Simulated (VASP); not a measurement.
# PbSe (Fm-3m) in VASP: single point with PBE

Aim: the single point of PbSe with PBE.

Everything below comes from runs of VASP 6.6.1. Logs are shortened: lines on timing, memory, paths and dates and some standing lists are left out, and cuts for length are marked.

**1. The cell of the first run**

The structure is cubic, space group Fm-3m (No. 225). Conventional cell: a = 6.121 Å, b = 6.121 Å, c = 6.121 Å, α = 90.00°, β = 90.00°, γ = 90.00°. Within 4.0 Å of Pb (site symmetry m-3m) lie 6 Se at 3.06 Å. Se (site symmetry m-3m) has 6 Pb at 3.06 Å within 4.0 Å.

**2. Single point, PBE**

File INCAR:

```
SYSTEM = PbSe
PREC = Accurate ; ENCUT = 500
EDIFF = 1E-6 ; ISMEAR = 0
SIGMA = 0.05 ; LREAL = .False.
LASPH = .True. ; NELM = 120
ALGO = Normal ; ISIF = 2
LWAVE = .False. ; LCHARG = .False.
GGA = PE ; NBANDS = 17
GGA_COMPAT = .False.
```

File KPOINTS:

```
regular mesh
0
Gamma
  10 10 10
  0 0 0
```

File POSCAR:

```
PbSe
1.0
    0.0000000000      3.0606500000      3.0606500000
    3.0606500000      0.0000000000      3.0606500000
    3.0606500000      3.0606500000      0.0000000000
Pb Se
1 1
Direct
    0.0000000000      0.0000000000      0.0000000000
    0.5000000000      0.5000000000      0.5000000000
```

Potentials or basis: VASP PAW PBE potentials, release 64 (Pb_d, Se).

On the command line:

```
$ cat potpaw_PBE.64/Pb_d/POTCAR potpaw_PBE.64/Se/POTCAR > POTCAR
$ mpirun -np 1 vasp_std > vasp.out
```

OUTCAR:

```text
SYSTEM = PbSe
   PREC = Accurate
   ENCUT = 500
   EDIFF = 1E-6
   ISMEAR = 0
   LREAL = .False.
   LASPH = .True.
   NELM = 120
   ISIF = 2
   GGA = PE

 ion  position               nearest neighbor table
   1  0.000  0.000  0.000-   2 3.06   2 3.06   2 3.06   2 3.06   2 3.06   2 3.06
   2  0.500  0.500  0.500-   1 3.06   1 3.06   1 3.06   1 3.06   1 3.06   1 3.06

  LATTYP: Found a face centered cubic cell.
 ALAT       =     6.1213000000

  Lattice vectors:

 A1 = (   0.0000000000,   3.0606500000,   3.0606500000)
 A2 = (   3.0606500000,   0.0000000000,   3.0606500000)
 A3 = (   3.0606500000,   3.0606500000,   0.0000000000)

Analysis of symmetry for initial positions (statically):
=====================================================================
 Subroutine PRICEL returns:
 Original cell was already a primitive cell.

 Routine SETGRP: Setting up the symmetry group for a
 face centered cubic supercell.

 Subroutine GETGRP returns: Found 48 space group operations
 (whereof 48 operations were pure point group operations)
 out of a pool of 48 trial point group operations.

The static configuration has the point symmetry O_h .

Analysis of symmetry for dynamics (positions and initial velocities):
=====================================================================
 Subroutine PRICEL returns:
 Original cell was already a primitive cell.

 Routine SETGRP: Setting up the symmetry group for a
 face centered cubic supercell.

 Subroutine GETGRP returns: Found 48 space group operations
 (whereof 48 operations were pure point group operations)
 out of a pool of 48 trial point group operations.

The dynamic configuration has the point symmetry O_h .

 Subroutine INISYM returns: Found 48 space group operations
 (whereof 48 operations are pure point group operations),
 and found     1 'primitive' translations

----------------------------------------------------------------------------------------

                                     Primitive cell

  volume of cell :      57.3418

  direct lattice vectors                    reciprocal lattice vectors
     0.000000000  3.060650000  3.060650000    -0.163363991  0.163363991  0.163363991
     3.060650000  0.000000000  3.060650000     0.163363991 -0.163363991  0.163363991
     3.060650000  3.060650000  0.000000000     0.163363991  0.163363991 -0.163363991

  length of vectors
     4.328412740  4.328412740  4.328412740     0.282954733  0.282954733  0.282954733

  position of ions in fractional coordinates (direct lattice)
     0.000000000  0.000000000  0.000000000
     0.500000000  0.500000000  0.500000000

  ion indices of the primitive-cell ions
   primitive index   ion index
                 1           1
                 2           2

----------------------------------------------------------------------------------------

 KPOINTS: regular mesh

Automatic generation of k-mesh.
 Grid dimensions read from file:
 generate k-points for:   10   10   10

 Generating k-lattice:

  Cartesian coordinates                     Fractional coordinates (reciprocal lattice)
    -0.016336399  0.016336399  0.016336399     0.100000000  0.000000000  0.000000000
     0.016336399 -0.016336399  0.016336399     0.000000000  0.100000000  0.000000000
     0.016336399  0.016336399 -0.016336399     0.000000000  0.000000000  0.100000000

  Length of vectors
     0.028295473  0.028295473  0.028295473

  Shift w.r.t. Gamma in fractional coordinates (k-lattice)
     0.000000000  0.000000000  0.000000000

 Subroutine IBZKPT returns following result:
 ===========================================

 Found     47 irreducible k-points:

 Following reciprocal coordinates:
            Coordinates               Weight
  0.000000  0.000000  0.000000      1.000000
  0.100000  0.000000  0.000000      8.000000
  0.200000  0.000000  0.000000      8.000000
  0.300000  0.000000  0.000000      8.000000
  0.400000  0.000000  0.000000      8.000000
  0.500000  0.000000  0.000000      4.000000
[... 16 lines left out ...]
  0.300000  0.300000  0.000000      6.000000
  0.400000  0.300000  0.000000     24.000000
 [... further k-points ...]
   k-points           NKPTS =     47   k-points in BZ     NKDIM =     47   number of bands    NBANDS=     17
   number of dos      NEDOS =    301   number of ions     NIONS =      2
   total plane-waves  NPLWV =  32768
   dimension x,y,z NGX =    32 NGY =   32 NGZ =   32
   dimension x,y,z NGXF=    64 NGYF=   64 NGZF=   64
   ions per type =               1   1
   NGX,Y,Z   is equivalent  to a cutoff of  12.29, 12.29, 12.29 a.u.
   NGXF,Y,Z  is equivalent  to a cutoff of  24.58, 24.58, 24.58 a.u.
 SYSTEM =  PbSe
   PREC   = accura    normal or accurate (medium, high low for compatibility)
   ISTART =      0    job   : 0-new  1-cont  2-samecut
   ICHARG =      2    charge: 1-file 2-atom 10-const
   ISPIN  =      1    spin polarized calculation?
   LNONCOLLINEAR =      F non collinear calculations
   LSORBIT =      F    spin-orbit coupling
   LASPH  =      T    aspherical Exc in radial PAW
   ENCUT  =  500.0 eV  36.75 Ry    6.06 a.u.   7.89  7.89  7.89*2*pi/ulx,y,z
   NELM   =    120;   NELMIN=  2; NELMDL= -5     # of ELM steps
   EDIFF  = 0.1E-05   stopping-criterion for ELM
   LREAL  =      F    real-space projection
   EDIFFG = 0.1E-04   stopping-criterion for IOM
   NSW    =      0    number of steps for IOM
   IBRION =     -1    ionic relax: 0-MD 1-quasi-New 2-CG
   NFREE  =      0    steps in history (QN), initial steepest desc. (CG)
   ISIF   =      2    stress and relaxation
   ISYM   =      2    0-nonsym 1-usesym 2-fastsym
   POTIM  = 0.5000    time-step for ionic-motion
   TEBEG  =    0.0;   TEEND  =   0.0 temperature during run
   PSTRESS=    0.0 pullay stress
   NELECT =      20.0000    total number of electrons
   NUPDOWN=      -1.0000    fix difference up-down
   EMIN   =  10.00;   EMAX   =-10.00  energy-range for DOS
   EFERMI =   0.00;   METHOD = LEGACY
   ISMEAR =     0;   SIGMA  =   0.05  broadening in eV -4-tet -1-fermi 0-gaus
   EFERMI_NEDOS =   21; number of points for ismear=-14 and -15
   IALGO  =     38    algorithm
   IMIX   =      4    mixing-type and parameters
     AMIX     =   0.40;   BMIX     =  1.00
     AMIX_MAG =   1.60;   BMIX_MAG =  1.00
  volume/ion in A,a.u.               =      28.67       193.48
  Fermi-wavevector in a.u.,A,eV,Ry     =   1.152377  2.177676 18.068159  1.327972
  Thomas-Fermi vector in A             =   2.289028
   LORBIT       =      0    0 simple, 1 ext, 2 COOP (PROOUT), +10 PAW based schemes
   GGA     = PE    functional components
   LHFCALC =     F    Hartree Fock is set to
   AEXX    =    0.0000 exact exchange contribution
   IVDW    =     0    specifies the selected vdW correction
   LEPSILON=     F    determine dielectric tensor
   LRPA    =     F    only Hartree local field effects (RPA)
 non-spin polarized calculation
 Gauss-broadening in eV      SIGMA  =   0.05
  energy-cutoff  :      500.00
  volume of cell :       57.34
 maximum number of plane-waves:      1476
   NGX = 15   NGY = 15   NGZ = 15

 number of electron      20.0000000 magnetization

 Free energy of the ion-electron system (eV)
  ---------------------------------------------------
  ext. energy  EPLUGINS =         0.00000000
  ---------------------------------------------------
  free energy    TOTEN  =        -8.17756647 eV

  energy without entropy =       -8.17756642  energy(sigma->0) =       -8.17756645

 E-fermi :   5.2159     XC(G=0):  -9.5299

 val. band max:        5.0703518414   @ k =   0.5000   0.0000   0.0000
 cond. band min:       5.3614719902   @ k =   0.5000   0.0000   0.0000
 fundamental gap:      0.2911201488
 Fermi energy:         5.2159123912

 k-point     1 :       0.0000    0.0000    0.0000
  band No.  band energies     occupation
      1     -11.7676      2.00000
      2     -11.7676      2.00000
      3     -11.7676      2.00000
      4     -11.7636      2.00000
      5     -11.7636      2.00000
      6      -8.5244      2.00000
[... 9 lines left out ...]
     16      11.5852      0.00000
     17      13.2431      0.00000

 k-point     2 :       0.1000    0.0000    0.0000
  band No.  band energies     occupation
      1     -11.7673      2.00000
      2     -11.7673      2.00000
      3     -11.7672      2.00000
      4     -11.7631      2.00000
      5     -11.7631      2.00000
      6      -8.4481      2.00000
[... 9 lines left out ...]
     16      11.8132      0.00000
     17      14.0389      0.00000

 k-point     3 :       0.2000    0.0000    0.0000
  band No.  band energies     occupation
      1     -11.7728      2.00000
      2     -11.7728      2.00000
      3     -11.7663      2.00000
      4     -11.7554      2.00000
      5     -11.7554      2.00000
      6      -8.2309      2.00000
[... 9 lines left out ...]
     16      12.3899      0.00000
     17      15.4882      0.00000

 k-point     4 :       0.3000    0.0000    0.0000
  band No.  band energies     occupation
      1     -11.7803      2.00000
      2     -11.7803      2.00000
      3     -11.7654      2.00000
      4     -11.7454      2.00000
      5     -11.7454      2.00000
      6      -7.9153      2.00000
[... 9 lines left out ...]
     16      13.2654      0.00000
     17      16.8589      0.00000
[... 343 lines left out ...]
      1     -11.7865      2.00000
      2     -11.7786      2.00000
      3     -11.7626      2.00000
      4     -11.7513      2.00000
      5     -11.7442      2.00000
      6      -7.8010      2.00000
[... 9 lines left out ...]
     16      14.6098      0.00000
     17      15.2238      0.00000

 k-point    23 :       0.3000    0.3000    0.0000
  band No.  band energies     occupation
      1     -11.8333      2.00000
      2     -11.7795      2.00000
      3     -11.7511      2.00000
      4     -11.7390      2.00000
      5     -11.7390      2.00000
      6      -7.6871      2.00000
[... 9 lines left out ...]
     16      15.0987      0.00000
     17      15.6102      0.00000

 k-point    24 :       0.4000    0.3000    0.0000
  band No.  band energies     occupation
      1     -11.8503      2.00000
      2     -11.7794      2.00000
      3     -11.7526      2.00000
      4     -11.7342      2.00000
      5     -11.7316      2.00000
      6      -7.4398      2.00000
[... 9 lines left out ...]
     16      15.7958      0.00000
     17      16.5247      0.00000

 [... further k-points ...]

------------------------ aborting loop because EDIFF is reached ----------------------------------------

  FORCE on cell =-STRESS in cart. coord.  units (eV):
  Direction    XX          YY          ZZ          XY          YZ          ZX
  --------------------------------------------------------------------------------------
  -------------------------------------------------------------------------------------
  Total        0.8651085      0.8651085      0.8651085      0.0000000      0.0000000      0.0000000
  in kB       24.1718663     24.1718663     24.1718663      0.0000000      0.0000000      0.0000000
  external PRESSURE =      24.1718663 kB  Pullay stress =       0.0000000 kB

 VOLUME and BASIS-vectors are now :
 -----------------------------------------------------------------------------
  energy-cutoff  :      500.00
  volume of cell :       57.34
      direct lattice vectors                 reciprocal lattice vectors
     0.000000000  3.060650000  3.060650000    -0.163363991  0.163363991  0.163363991
     3.060650000  0.000000000  3.060650000     0.163363991 -0.163363991  0.163363991
     3.060650000  3.060650000  0.000000000     0.163363991  0.163363991 -0.163363991

 POSITION                                       TOTAL-FORCE (eV/Angst)
 -----------------------------------------------------------------------------------
      0.00000      0.00000      0.00000         0.000000     -0.000000      0.000000
      3.06065      3.06065      3.06065         0.000000      0.000000     -0.000000
 -----------------------------------------------------------------------------------
    total drift:                                0.000000     -0.000000     -0.000000

  FREE ENERGIE OF THE ION-ELECTRON SYSTEM (eV)
  ---------------------------------------------------
  free  energy   TOTEN  =        -8.1775664711 eV

  energy  without entropy=       -8.1775664240  energy(sigma->0) =       -8.17756645
```

It took 43 s on 1 thread of Intel Xeon (Emerald Rapids), shared host; peak memory 0.2 GiB.

Results:

| Property | Result |
| --- | --- |
| Free energy | -8.1776 eV |
| Pressure | 2.4 GPa |
| Band gap on the k mesh | 0.29 eV |

Caveat: spin-orbit coupling is left out, which moves the levels of the heavy elements. A k mesh can miss the band edges.
